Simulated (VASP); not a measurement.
# BeS2 (P-3m1) in VASP: single point with PBE

Aim: the single point of BeS2 with PBE.

Program: VASP 6.6.1. These are calculated values, not measurements. Logs are shortened: lines on timing, memory, paths and dates and some standing lists are left out, and cuts for length are marked.

### 1 The cell of the first run

Symmetry: P-3m1, No. 164, trigonal system. The conventional cell has a = 3.389 Å, b = 3.389 Å, c = 4.306 Å, α = 90.00°, β = 90.00°, γ = 120.00°. Be (site symmetry -3m) has 6 S at 2.26 Å within 3.0 Å. S (site symmetry 3m) has 3 Be at 2.26 Å and 6 S at 2.83 to 2.99 Å within 3.0 Å.

The cell was generated, and may not be a known phase.

### 2 Single point, PBE

The input, INCAR:

```
  PREC = Accurate
  ENCUT = 600
  EDIFF = 1E-6
  ISMEAR = 0
  SIGMA = 0.2
  LREAL = False
  LASPH = True
  NELM = 120
  ALGO = Normal
  ISIF = 2
  LWAVE = False
  LCHARG = True
  GGA = PE
  LELF = True
  LVHAR = True
  NBANDS = 14
  GGA_COMPAT = False
```

The input, KPOINTS:

```
regular mesh
0
Gamma
  7 7 4
```

The input, POSCAR:

```
BeS2
1.0
    3.3890692084      0.0000000029      0.0000000000
   -1.6945346067      2.9350200282      0.0000000000
    0.0000000000      0.0000000000      4.3059056489
Be S
1 2
Direct
    0.0000000000      0.0000000000      0.0000000000
    0.3333333333      0.6666666667      0.2631650472
    0.6666666667      0.3333333333      0.7368349528
```

Potentials or basis: VASP PAW PBE potentials, release 64 (Be, S).

Started as:

```sh
$ cat potpaw_PBE.64/Be/POTCAR potpaw_PBE.64/S/POTCAR > POTCAR
$ mpirun -np 1 vasp_std > vasp.out
```

OUTCAR:

```text
PREC = Accurate
   ENCUT = 600
   EDIFF = 1E-6
   ISMEAR = 0
   LREAL = False
   LASPH = True
   NELM = 120
   ISIF = 2
   GGA = PE

 ion  position               nearest neighbor table
   1  0.000  0.000  0.000-   2 2.26   3 2.26   2 2.26   3 2.26   3 2.26   2 2.26
   2  0.333  0.667  0.263-   1 2.26   1 2.26   1 2.26
   3  0.667  0.333  0.737-   1 2.26   1 2.26   1 2.26

  LATTYP: Found a hexagonal cell.
 ALAT       =     3.3890692084
 C/A-ratio  =     1.2705275060

  Lattice vectors:

 A1 = (   3.3890692084,   0.0000000029,   0.0000000000)
 A2 = (  -1.6945346067,   2.9350200282,   0.0000000000)
 A3 = (   0.0000000000,   0.0000000000,   4.3059056489)

Analysis of symmetry for initial positions (statically):
=====================================================================
 Subroutine PRICEL returns:
 Original cell was already a primitive cell.

 Routine SETGRP: Setting up the symmetry group for a
 hexagonal supercell.

 Subroutine GETGRP returns: Found 12 space group operations
 (whereof 12 operations were pure point group operations)
 out of a pool of 24 trial point group operations.

The static configuration has the point symmetry D_3d.

Analysis of symmetry for dynamics (positions and initial velocities):
=====================================================================
 Subroutine PRICEL returns:
 Original cell was already a primitive cell.

 Routine SETGRP: Setting up the symmetry group for a
 hexagonal supercell.

 Subroutine GETGRP returns: Found 12 space group operations
 (whereof 12 operations were pure point group operations)
 out of a pool of 24 trial point group operations.

The dynamic configuration has the point symmetry D_3d.

 Subroutine INISYM returns: Found 12 space group operations
 (whereof 12 operations are pure point group operations),
 and found     1 'primitive' translations

----------------------------------------------------------------------------------------

                                     Primitive cell

  volume of cell :      42.8308

  direct lattice vectors                    reciprocal lattice vectors
     3.389069208  0.000000003  0.000000000     0.295066267  0.170356589  0.000000000
    -1.694534607  2.935020028  0.000000000    -0.000000000  0.340713177  0.000000000
     0.000000000  0.000000000  4.305905649     0.000000000  0.000000000  0.232239181

  length of vectors
     3.389069208  3.389069208  4.305905649     0.340713177  0.340713177  0.232239181

  position of ions in fractional coordinates (direct lattice)
     0.000000000  0.000000000  0.000000000
     0.333333333  0.666666667  0.263165047
     0.666666667  0.333333333  0.736834953

  ion indices of the primitive-cell ions
   primitive index   ion index
                 1           1
                 2           2
                 3           3

----------------------------------------------------------------------------------------

 KPOINTS: regular mesh

Automatic generation of k-mesh.
 Grid dimensions read from file:
 generate k-points for:    7    7    4

 Generating k-lattice:

  Cartesian coordinates                     Fractional coordinates (reciprocal lattice)
     0.042152324  0.024336656  0.000000000     0.142857143  0.000000000  0.000000000
    -0.000000000  0.048673311  0.000000000    -0.000000000  0.142857143  0.000000000
     0.000000000  0.000000000  0.058059795     0.000000000  0.000000000  0.250000000

  Length of vectors
     0.048673311  0.048673311  0.058059795

  Shift w.r.t. Gamma in fractional coordinates (k-lattice)
     0.000000000  0.000000000  0.000000000

 Subroutine IBZKPT returns following result:
 ===========================================

 Found     28 irreducible k-points:

 Following reciprocal coordinates:
            Coordinates               Weight
  0.000000  0.000000  0.000000      1.000000
  0.142857  0.000000  0.000000      6.000000
  0.285714  0.000000  0.000000      6.000000
  0.428571  0.000000  0.000000      6.000000
  0.142857  0.142857  0.000000      6.000000
  0.285714  0.142857  0.000000     12.000000
[... 16 lines left out ...]
  0.285714  0.000000  0.500000      6.000000
  0.428571  0.000000  0.500000      6.000000
 [... further k-points ...]
   k-points           NKPTS =     28   k-points in BZ     NKDIM =     28   number of bands    NBANDS=     14
   number of dos      NEDOS =    301   number of ions     NIONS =      3
   total plane-waves  NPLWV =  28224
   dimension x,y,z NGX =    28 NGY =   28 NGZ =   36
   dimension x,y,z NGXF=    56 NGYF=   56 NGZF=   72
   ions per type =               1   2
   NGX,Y,Z   is equivalent  to a cutoff of  13.73, 13.73, 13.90 a.u.
   NGXF,Y,Z  is equivalent  to a cutoff of  27.47, 27.47, 27.80 a.u.
 SYSTEM =  unknown system
   PREC   = accura    normal or accurate (medium, high low for compatibility)
   ISTART =      0    job   : 0-new  1-cont  2-samecut
   ICHARG =      2    charge: 1-file 2-atom 10-const
   ISPIN  =      1    spin polarized calculation?
   LNONCOLLINEAR =      F non collinear calculations
   LSORBIT =      F    spin-orbit coupling
   LASPH  =      T    aspherical Exc in radial PAW
   ENCUT  =  600.0 eV  44.10 Ry    6.64 a.u.   6.77  6.77  8.60*2*pi/ulx,y,z
   NELM   =    120;   NELMIN=  2; NELMDL= -5     # of ELM steps
   EDIFF  = 0.1E-05   stopping-criterion for ELM
   LREAL  =      F    real-space projection
   EDIFFG = 0.1E-04   stopping-criterion for IOM
   NSW    =      0    number of steps for IOM
   IBRION =     -1    ionic relax: 0-MD 1-quasi-New 2-CG
   NFREE  =      0    steps in history (QN), initial steepest desc. (CG)
   ISIF   =      2    stress and relaxation
   ISYM   =      2    0-nonsym 1-usesym 2-fastsym
   POTIM  = 0.5000    time-step for ionic-motion
   TEBEG  =    0.0;   TEEND  =   0.0 temperature during run
   PSTRESS=    0.0 pullay stress
   NELECT =      14.0000    total number of electrons
   NUPDOWN=      -1.0000    fix difference up-down
   EMIN   =  10.00;   EMAX   =-10.00  energy-range for DOS
   EFERMI =   0.00;   METHOD = LEGACY
   ISMEAR =     0;   SIGMA  =   0.20  broadening in eV -4-tet -1-fermi 0-gaus
   EFERMI_NEDOS =   21; number of points for ismear=-14 and -15
   IALGO  =     38    algorithm
   IMIX   =      4    mixing-type and parameters
     AMIX     =   0.40;   BMIX     =  1.00
     AMIX_MAG =   1.60;   BMIX_MAG =  1.00
  volume/ion in A,a.u.               =      14.28        96.35
  Fermi-wavevector in a.u.,A,eV,Ry     =   1.127714  2.131070 17.303047  1.271738
  Thomas-Fermi vector in A             =   2.264401
   LORBIT       =      0    0 simple, 1 ext, 2 COOP (PROOUT), +10 PAW based schemes
   GGA     = PE    functional components
   LHFCALC =     F    Hartree Fock is set to
   AEXX    =    0.0000 exact exchange contribution
   IVDW    =     0    specifies the selected vdW correction
   LEPSILON=     F    determine dielectric tensor
   LRPA    =     F    only Hartree local field effects (RPA)
 non-spin polarized calculation
 Gauss-broadening in eV      SIGMA  =   0.20
  energy-cutoff  :      600.00
  volume of cell :       42.83
 maximum number of plane-waves:      1443
 NGX is ok and might be reduce to    28

 number of electron      13.9999999 magnetization

 Free energy of the ion-electron system (eV)
  ---------------------------------------------------
  ext. energy  EPLUGINS =         0.00000000
  ---------------------------------------------------
  free energy    TOTEN  =       -12.05684894 eV

  energy without entropy =      -12.03953968  energy(sigma->0) =      -12.04819431

 E-fermi :   6.0123     XC(G=0): -10.5225

 val. band max:        5.9216478645   @ k =   0.0000   0.4286   0.2500
 cond. band min:       6.0730652690   @ k =   0.2857   0.0000   0.2500
 fundamental gap:      0.1514174045
 Fermi energy:         6.0122754522

 k-point     1 :       0.0000    0.0000    0.0000
  band No.  band energies     occupation
      1      -9.2902      2.00000
      2      -4.9749      2.00000
      3       0.1313      2.00000
      4       4.7069      2.00000
      5       4.7069      2.00000
      6       5.6539      1.98873
      7       5.6539      1.98873
      8       8.2894      0.00000
      9      10.1770      0.00000
     10      12.4987      0.00000
     11      12.7037      0.00000
     12      12.7037      0.00000
     13      16.9907      0.00000
     14      16.9914      0.00000

 k-point     2 :       0.1429    0.0000    0.0000
  band No.  band energies     occupation
      1      -9.0438      2.00000
      2      -4.9324      2.00000
      3       0.3753      2.00000
      4       3.1746      2.00000
      5       3.8915      2.00000
      6       5.2793      2.00000
      7       6.2777      0.06049
      8       7.8180      0.00000
      9      11.1586      0.00000
     10      12.2019      0.00000
     11      12.7691      0.00000
     12      13.5005      0.00000
     13      15.4369      0.00000
     14      16.0606      0.00000

 k-point     3 :       0.2857    0.0000    0.0000
  band No.  band energies     occupation
      1      -8.3454      2.00000
      2      -5.0065      2.00000
      3       1.0737      2.00000
      4       1.3793      2.00000
      5       2.9748      2.00000
      6       3.9618      2.00000
      7       6.3720      0.01098
      8       6.6616      0.00000
      9      10.5597      0.00000
     10      12.7434      0.00000
     11      13.0596      0.00000
     12      13.7843      0.00000
     13      15.5864      0.00000
     14      16.6315      0.00000
[... 324 lines left out ...]
 k-point    23 :       0.2857    0.0000    0.5000
  band No.  band energies     occupation
      1      -7.0834      2.00000
      2      -6.8889      2.00000
      3       1.1537      2.00000
      4       1.3531      2.00000
      5       3.9925      2.00000
      6       4.8531      2.00000
      7       5.4711      1.99987
      8       5.7814      1.89736
      9      11.1543      0.00000
     10      12.5147      0.00000
     11      13.7842      0.00000
     12      14.9179      0.00000
     13      16.3211      0.00000
     14      16.9354      0.00000

 k-point    24 :       0.4286    0.0000    0.5000
  band No.  band energies     occupation
      1      -6.4940      2.00000
      2      -6.3001      2.00000
      3      -0.2519      2.00000
      4      -0.1434      2.00000
      5       3.5425      2.00000
      6       4.5173      2.00000
      7       5.5570      1.99871
      8       5.7642      1.92054
      9      11.7031      0.00000
     10      12.5741      0.00000
     11      14.3030      0.00000
     12      15.4872      0.00000
     13      15.6623      0.00000
     14      18.9659      0.00000

 [... further k-points ...]

------------------------ aborting loop because EDIFF is reached ----------------------------------------

  FORCE on cell =-STRESS in cart. coord.  units (eV):
  Direction    XX          YY          ZZ          XY          YZ          ZX
  --------------------------------------------------------------------------------------
  -------------------------------------------------------------------------------------
  Total       -0.0898652     -0.0898652     -0.0012959     -0.0000000      0.0000000      0.0000000
  in kB       -3.3616012     -3.3616012     -0.0484741     -0.0000000      0.0000000      0.0000000
  external PRESSURE =      -2.2572255 kB  Pullay stress =       0.0000000 kB

 VOLUME and BASIS-vectors are now :
 -----------------------------------------------------------------------------
  energy-cutoff  :      600.00
  volume of cell :       42.83
      direct lattice vectors                 reciprocal lattice vectors
     3.389069208  0.000000003  0.000000000     0.295066267  0.170356589  0.000000000
    -1.694534607  2.935020028  0.000000000    -0.000000000  0.340713177  0.000000000
     0.000000000  0.000000000  4.305905649     0.000000000  0.000000000  0.232239181

 POSITION                                       TOTAL-FORCE (eV/Angst)
 -----------------------------------------------------------------------------------
      0.00000      0.00000      0.00000         0.000000     -0.000000      0.000000
     -0.00000      1.95668      1.13316        -0.000000      0.000000     -0.008059
      1.69453      0.97834      3.17274        -0.000000      0.000000      0.008059
 -----------------------------------------------------------------------------------
    total drift:                                0.000000     -0.000000     -0.000000

  FREE ENERGIE OF THE ION-ELECTRON SYSTEM (eV)
  ---------------------------------------------------
  free  energy   TOTEN  =       -12.0568489380 eV

  energy  without entropy=      -12.0395396803  energy(sigma->0) =      -12.04819431
```

Run time: 14 s. Hardware: 1 thread of Intel Xeon 8481C, shared host; peak memory 0.17 GiB.

Results:

| Item | Value |
| --- | --- |
| Free energy | -12.0568 eV |
| Pressure | -0.2 GPa |
| Largest force | 0.008 eV/Å |
| Band gap on the k mesh | zero (bands 7 and 8 overlap by 2.88 eV) |

Forces on the atoms (eV/Å):
```
Be   0.000  0.000  0.000
S    0.000  0.000 -0.008
S    0.000  0.000  0.008
```

Stress tensor (GPa, compression positive):
```
-0.34  0.00  0.00
 0.00 -0.34  0.00
 0.00  0.00  0.00
```

Levels at points of the mesh, in eV from the Fermi level:
| k point | band 5 | band 6 | band 7 | band 8 | band 9 | band 10 |
| --- | --- | --- | --- | --- | --- | --- |
| (0.00, 0.00, 0.00) | -1.31 | -0.36 | -0.36 | 2.28 | 4.16 | 6.49 |
| (0.00, 0.00, 0.50) | -0.89 | -0.89 | -0.39 | -0.39 | 4.93 | 4.93 |

Caveat: the k points lie up to 0.36 Å⁻¹ apart, too coarse for converged energies and pressures of a metal.

The gap in the log of VASP goes by the Fermi energy; the results here count the filled bands.